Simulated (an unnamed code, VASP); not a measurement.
## SrTiO3: VASP beside the unnamed code

```
Sr Ti O
1.0
     3.90685    0.00000    0.00000
     0.00000    3.90685    0.00000
     0.00000    0.00000    3.90685
Sr Ti O
1 1 3
Cartesian
  0.0000 0.0000 0.0000
  1.9534 1.9534 1.9534
  1.9534 1.9534 0.0000
  1.9534 0.0000 1.9534
  0.0000 1.9534 1.9534
```

Alike in both runs: task single point; functional HSE06; k mesh 4 × 4 × 4; no spin polarisation.

```csv
,VASP,unnamed code
version,VASP 6.6.1,unnamed code
potentials or method,"VASP PAW PBE potentials, release 64 (Sr_sv, Ti_sv, O)","plane waves, PAW"
plane-wave cutoff (eV),520,420
occupations,"gaussian, width 0.01 eV",fixed
valence electrons in the cell,40,40
```

VASP gave:

* gap on the k mesh at the Fermi level (eV): 3.29
* pressure (GPa): -1.1

What did the unnamed code give for the same quantities?

gap on the k mesh at the Fermi level (eV): 3.32; pressure (GPa): -1.7.

The unnamed code's warnings: stress exchange threshold loose, stress scf threshold loose.

Run times:

- unnamed code: 33 s of wall time on 4 threads of an Arm Neoverse N1, started by `dft run input.yaml --threads 4 --pin off --max-ram 7372MiB --backend cpu --events-out ev --progress --plain --runs-dir out`.

Each time is that of a single run on a shared host, so it is rough. A time includes anything else that the run computed. The unnamed code was a development build.
